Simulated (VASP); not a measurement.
# C (Fd-3m) in VASP: further runs

The runs below take C through single point, with r2SCAN.

Everything below comes from runs of VASP 6.6.1. Logs are shortened: lines on timing, memory, paths and dates and some standing lists are left out, and cuts for length are marked.

## (1) The cell of the first run

It takes space group Fd-3m (No. 227, cubic). Conventional cell: a = 3.560 Å, b = 3.560 Å, c = 3.560 Å, α = 90.00°, β = 90.00°, γ = 90.00°. Within 2.1 Å of C (site symmetry -43m) lie 4 C at 1.54 Å.

## (2) Single point, r2SCAN

Contents of POSCAR:

```
C
1.0
    0.0000000000      1.7801449970      1.7801449970
    1.7801449970      0.0000000000      1.7801449970
    1.7801449970      1.7801449970      0.0000000000
C
2
Direct
    0.0000000000      0.0000000000      0.0000000000
    0.2500000000      0.2500000000      0.2500000000
```

Contents of INCAR.step1:

```
ALGO = Normal
EDIFF = 1E-5
ENCUT = 660
GGA = PE
GGA_COMPAT = F
ISMEAR = 0
LASPH = T
LCHARG = F
LREAL = F
LWAVE = T
NBANDS = 11
NELM = 120
PREC = Accurate
SIGMA = 0.02
```

Contents of INCAR.step2:

```
ALGO = Normal
EDIFF = 1E-6
ENCUT = 660
GGA_COMPAT = F
ISIF = 2
ISMEAR = 0
ISTART = 1
LASPH = T
LCHARG = F
LMIXTAU = T
LREAL = F
LWAVE = F
METAGGA = R2SCAN
NBANDS = 11
NELM = 120
PREC = Accurate
SIGMA = 0.02
```

Contents of KPOINTS:

```
k-points
0
Gamma
  12 12 12
```

Potentials or basis: VASP PAW PBE potentials, release 64 (C).

Started as:

```bash
> cat potpaw_PBE.64/C/POTCAR > POTCAR
> cp INCAR.step1 INCAR
> mpirun -np 1 vasp_std > vasp.out
> cp INCAR.step2 INCAR
> mpirun -np 1 vasp_std > vasp.out
```

OUTCAR:

```text
EDIFF = 1E-6
   ENCUT = 660
   ISIF = 2
   ISMEAR = 0
   ISTART = 1
   LASPH = T
   LREAL = F
   METAGGA = R2SCAN
   NELM = 120
   PREC = Accurate

 ion  position               nearest neighbor table
   1  0.000  0.000  0.000-   2 1.54   2 1.54   2 1.54   2 1.54
   2  0.250  0.250  0.250-   1 1.54   1 1.54   1 1.54   1 1.54

  LATTYP: Found a face centered cubic cell.
 ALAT       =     3.5602899940

  Lattice vectors:

 A1 = (   0.0000000000,   1.7801449970,   1.7801449970)
 A2 = (   1.7801449970,   0.0000000000,   1.7801449970)
 A3 = (   1.7801449970,   1.7801449970,   0.0000000000)

Analysis of symmetry for initial positions (statically):
=====================================================================
 Subroutine PRICEL returns:
 Original cell was already a primitive cell.

 Routine SETGRP: Setting up the symmetry group for a
 face centered cubic supercell.

 Subroutine GETGRP returns: Found 48 space group operations
 (whereof 24 operations were pure point group operations)
 out of a pool of 48 trial point group operations.

The static configuration has the point symmetry T_d .
 The point group associated with its full space group is O_h .

Analysis of symmetry for dynamics (positions and initial velocities):
=====================================================================
 Subroutine PRICEL returns:
 Original cell was already a primitive cell.

 Routine SETGRP: Setting up the symmetry group for a
 face centered cubic supercell.

 Subroutine GETGRP returns: Found 48 space group operations
 (whereof 24 operations were pure point group operations)
 out of a pool of 48 trial point group operations.

The dynamic configuration has the point symmetry T_d .
 The point group associated with its full space group is O_h .

 Subroutine INISYM returns: Found 48 space group operations
 (whereof 24 operations are pure point group operations),
 and found     1 'primitive' translations

----------------------------------------------------------------------------------------

                                     Primitive cell

  volume of cell :      11.2823

  direct lattice vectors                    reciprocal lattice vectors
     0.000000000  1.780144997  1.780144997    -0.280875997  0.280875997  0.280875997
     1.780144997  0.000000000  1.780144997     0.280875997 -0.280875997  0.280875997
     1.780144997  1.780144997  0.000000000     0.280875997  0.280875997 -0.280875997

  length of vectors
     2.517505198  2.517505198  2.517505198     0.486491497  0.486491497  0.486491497

  position of ions in fractional coordinates (direct lattice)
     0.000000000  0.000000000  0.000000000
     0.250000000  0.250000000  0.250000000

  ion indices of the primitive-cell ions
   primitive index   ion index
                 1           1
                 2           2

----------------------------------------------------------------------------------------

 KPOINTS: k-points

Automatic generation of k-mesh.
 Grid dimensions read from file:
 generate k-points for:   12   12   12

 Generating k-lattice:

  Cartesian coordinates                     Fractional coordinates (reciprocal lattice)
    -0.023406333  0.023406333  0.023406333     0.083333333  0.000000000  0.000000000
     0.023406333 -0.023406333  0.023406333     0.000000000  0.083333333  0.000000000
     0.023406333  0.023406333 -0.023406333     0.000000000  0.000000000  0.083333333

  Length of vectors
     0.040540958  0.040540958  0.040540958

  Shift w.r.t. Gamma in fractional coordinates (k-lattice)
     0.000000000  0.000000000  0.000000000

 Subroutine IBZKPT returns following result:
 ===========================================

 Found     72 irreducible k-points:

 Following reciprocal coordinates:
            Coordinates               Weight
  0.000000  0.000000  0.000000      1.000000
  0.083333  0.000000  0.000000      8.000000
  0.166667  0.000000  0.000000      8.000000
  0.250000  0.000000  0.000000      8.000000
  0.333333  0.000000  0.000000      8.000000
  0.416667  0.000000  0.000000      8.000000
[... 16 lines left out ...]
  0.500000  0.166667  0.000000     24.000000
 -0.416667  0.166667  0.000000     24.000000
 [... further k-points ...]
   k-points           NKPTS =     72   k-points in BZ     NKDIM =     72   number of bands    NBANDS=     11
   number of dos      NEDOS =    301   number of ions     NIONS =      2
   total plane-waves  NPLWV =  13824
   dimension x,y,z NGX =    24 NGY =   24 NGZ =   24
   dimension x,y,z NGXF=    48 NGYF=   48 NGZF=   48
   ions per type =               2
   NGX,Y,Z   is equivalent  to a cutoff of  15.85, 15.85, 15.85 a.u.
   NGXF,Y,Z  is equivalent  to a cutoff of  31.70, 31.70, 31.70 a.u.
 SYSTEM =  unknown system
   PREC   = accura    normal or accurate (medium, high low for compatibility)
   ISTART =      1    job   : 0-new  1-cont  2-samecut
   ICHARG =      0    charge: 1-file 2-atom 10-const
   ISPIN  =      1    spin polarized calculation?
   LNONCOLLINEAR =      F non collinear calculations
   LSORBIT =      F    spin-orbit coupling
   LASPH  =      T    aspherical Exc in radial PAW
   ENCUT  =  660.0 eV  48.51 Ry    6.96 a.u.   5.27  5.27  5.27*2*pi/ulx,y,z
   NELM   =    120;   NELMIN=  2; NELMDL=  0     # of ELM steps
   EDIFF  = 0.1E-05   stopping-criterion for ELM
   LREAL  =      F    real-space projection
   EDIFFG = 0.1E-04   stopping-criterion for IOM
   NSW    =      0    number of steps for IOM
   IBRION =     -1    ionic relax: 0-MD 1-quasi-New 2-CG
   NFREE  =      0    steps in history (QN), initial steepest desc. (CG)
   ISIF   =      2    stress and relaxation
   ISYM   =      2    0-nonsym 1-usesym 2-fastsym
   POTIM  = 0.5000    time-step for ionic-motion
   TEBEG  =    0.0;   TEEND  =   0.0 temperature during run
   PSTRESS=    0.0 pullay stress
   NELECT =       8.0000    total number of electrons
   NUPDOWN=      -1.0000    fix difference up-down
   EMIN   =  10.00;   EMAX   =-10.00  energy-range for DOS
   EFERMI =   0.00;   METHOD = LEGACY
   ISMEAR =     0;   SIGMA  =   0.02  broadening in eV -4-tet -1-fermi 0-gaus
   EFERMI_NEDOS =   21; number of points for ismear=-14 and -15
   IALGO  =     38    algorithm
   IMIX   =      4    mixing-type and parameters
     AMIX     =   0.40;   BMIX     =  1.00
     AMIX_MAG =   1.60;   BMIX_MAG =  1.00
  volume/ion in A,a.u.               =       5.64        38.07
  Fermi-wavevector in a.u.,A,eV,Ry     =   1.459843  2.758703 28.995937  2.131141
  Thomas-Fermi vector in A             =   2.576362
   LORBIT       =      0    0 simple, 1 ext, 2 COOP (PROOUT), +10 PAW based schemes
   METAGGA = R2SCAN    functional components
   LHFCALC =     F    Hartree Fock is set to
   AEXX    =    0.0000 exact exchange contribution
   IVDW    =     0    specifies the selected vdW correction
   LEPSILON=     F    determine dielectric tensor
   LRPA    =     F    only Hartree local field effects (RPA)
 non-spin polarized calculation
 Gauss-broadening in eV      SIGMA  =   0.02
  energy-cutoff  :      660.00
  volume of cell :       11.28
 maximum number of plane-waves:       448
 NGX is ok and might be reduce to    24

 number of electron       8.0000000 magnetization

 Free energy of the ion-electron system (eV)
  ---------------------------------------------------
  ext. energy  EPLUGINS =         0.00000000
  ---------------------------------------------------
  free energy    TOTEN  =       -19.66915704 eV

  energy without entropy =      -19.66915704  energy(sigma->0) =      -19.66915704

 E-fermi :   9.9602     XC(G=0): -14.2867

 val. band max:        9.7888294436   @ k =   0.0000   0.0000   0.0000
 cond. band min:      14.1454664577   @ k =   0.3333   0.3333   0.0000
 fundamental gap:      4.3566370141
 Fermi energy:         9.9602454612

 k-point     1 :       0.0000    0.0000    0.0000
  band No.  band energies     occupation
      1     -12.9800      2.00000
      2       9.7888      2.00000
      3       9.7888      2.00000
      4       9.7888      2.00000
      5      15.6398      0.00000
      6      15.6398      0.00000
      7      15.6398      0.00000
      8      23.7361      0.00000
      9      30.2621      0.00000
     10      37.2388      0.00000
     11      37.2388      0.00000

 k-point     2 :       0.0833    0.0000    0.0000
  band No.  band energies     occupation
      1     -12.7787      2.00000
      2       8.4665      2.00000
      3       9.4417      2.00000
      4       9.4417      2.00000
      5      16.0947      0.00000
      6      16.0947      0.00000
      7      16.4140      0.00000
      8      23.9358      0.00000
      9      30.6065      0.00000
     10      35.1797      0.00000
     11      35.1797      0.00000

 k-point     3 :       0.1667    0.0000    0.0000
  band No.  band energies     occupation
      1     -12.1768      2.00000
      2       5.7637      2.00000
      3       8.6912      2.00000
      4       8.6912      2.00000
      5      17.0799      0.00000
      6      17.0799      0.00000
      7      17.5640      0.00000
      8      24.5104      0.00000
      9      31.3250      0.00000
     10      33.5338      0.00000
     11      33.5338      0.00000

 k-point     4 :       0.2500    0.0000    0.0000
  band No.  band energies     occupation
      1     -11.1838      2.00000
      2       2.7571      2.00000
      3       7.9197      2.00000
      4       7.9197      2.00000
      5      17.9931      0.00000
      6      17.9931      0.00000
      7      18.3249      0.00000
      8      25.3085      0.00000
      9      31.7617      0.00000
     10      33.1285      0.00000
     11      33.1285      0.00000

 k-point     5 :       0.3333    0.0000    0.0000
  band No.  band energies     occupation
      1      -9.8244      2.00000
      2      -0.1752      2.00000
      3       7.3086      2.00000
      4       7.3086      2.00000
      5      18.5054      0.00000
      6      18.5054      0.00000
      7      18.7349      0.00000
      8      26.0315      0.00000
      9      32.0002      0.00000
     10      34.0565      0.00000
     11      34.0565      0.00000
[... 211 lines left out ...]
 k-point    21 :       0.3333    0.1667    0.0000
  band No.  band energies     occupation
      1     -10.0693      2.00000
      2       2.0779      2.00000
      3       5.7010      2.00000
      4       6.1123      2.00000
      5      16.1072      0.00000
      6      21.1661      0.00000
      7      21.2919      0.00000
      8      22.2248      0.00000
      9      31.8428      0.00000
     10      32.8465      0.00000
     11      37.9926      0.00000

 k-point    22 :       0.4167    0.1667    0.0000
  band No.  band energies     occupation
      1      -8.6149      2.00000
      2      -0.6099      2.00000
      3       5.2183      2.00000
      4       5.4691      2.00000
      5      16.8082      0.00000
      6      21.4198      0.00000
      7      21.4916      0.00000
      8      23.2233      0.00000
      9      32.1750      0.00000
     10      33.5713      0.00000
     11      38.5087      0.00000

 k-point    23 :       0.5000    0.1667    0.0000
  band No.  band energies     occupation
      1      -6.9845      2.00000
      2      -2.9390      2.00000
      3       4.4602      2.00000
      4       5.5612      2.00000
      5      17.2548      0.00000
      6      21.1173      0.00000
      7      21.5991      0.00000
      8      24.9682      0.00000
      9      31.1736      0.00000
     10      35.0789      0.00000
     11      37.7148      0.00000

 k-point    24 :      -0.4167    0.1667    0.0000
  band No.  band energies     occupation
      1      -6.5555      2.00000
      2      -3.4592      2.00000
      3       3.9478      2.00000
      4       5.9618      2.00000
      5      17.7172      0.00000
      6      20.5882      0.00000
      7      21.5760      0.00000
      8      26.2404      0.00000
      9      30.4116      0.00000
     10      35.1218      0.00000
     11      35.8894      0.00000

 [... further k-points ...]

------------------------ aborting loop because EDIFF is reached ----------------------------------------

  FORCE on cell =-STRESS in cart. coord.  units (eV):
  Direction    XX          YY          ZZ          XY          YZ          ZX
  --------------------------------------------------------------------------------------
  -------------------------------------------------------------------------------------
  Total        0.0093762      0.0093762      0.0093762      0.0000000      0.0000000     -0.0000000
  in kB        1.3314997      1.3314997      1.3314997      0.0000000      0.0000000     -0.0000000
  external PRESSURE =       1.3314997 kB  Pullay stress =       0.0000000 kB

 VOLUME and BASIS-vectors are now :
 -----------------------------------------------------------------------------
  energy-cutoff  :      660.00
  volume of cell :       11.28
      direct lattice vectors                 reciprocal lattice vectors
     0.000000000  1.780144997  1.780144997    -0.280875997  0.280875997  0.280875997
     1.780144997  0.000000000  1.780144997     0.280875997 -0.280875997  0.280875997
     1.780144997  1.780144997  0.000000000     0.280875997  0.280875997 -0.280875997

 POSITION                                       TOTAL-FORCE (eV/Angst)
 -----------------------------------------------------------------------------------
      0.00000      0.00000      0.00000         0.000000      0.000000      0.000000
      0.89007      0.89007      0.89007        -0.000000     -0.000000     -0.000000
 -----------------------------------------------------------------------------------
    total drift:                               -0.000000     -0.000000      0.000000

  FREE ENERGIE OF THE ION-ELECTRON SYSTEM (eV)
  ---------------------------------------------------
  free  energy   TOTEN  =       -19.6691570445 eV

  energy  without entropy=      -19.6691570445  energy(sigma->0) =      -19.66915704
```

Wall time 25 s (1 thread of Intel Xeon 8481C, shared host); peak memory 0.14 GiB.

Results:

| Quantity | Value |
| --- | --- |
| Free energy | -19.6692 eV |
| Pressure | 0.1 GPa |
| Band gap on the k mesh | 4.36 eV (least direct gap 5.85 eV) |

Caveat: the PAW data sets were made with another functional, which shifts forces and pressure a little.

(Part 1 of 2 ends here.)
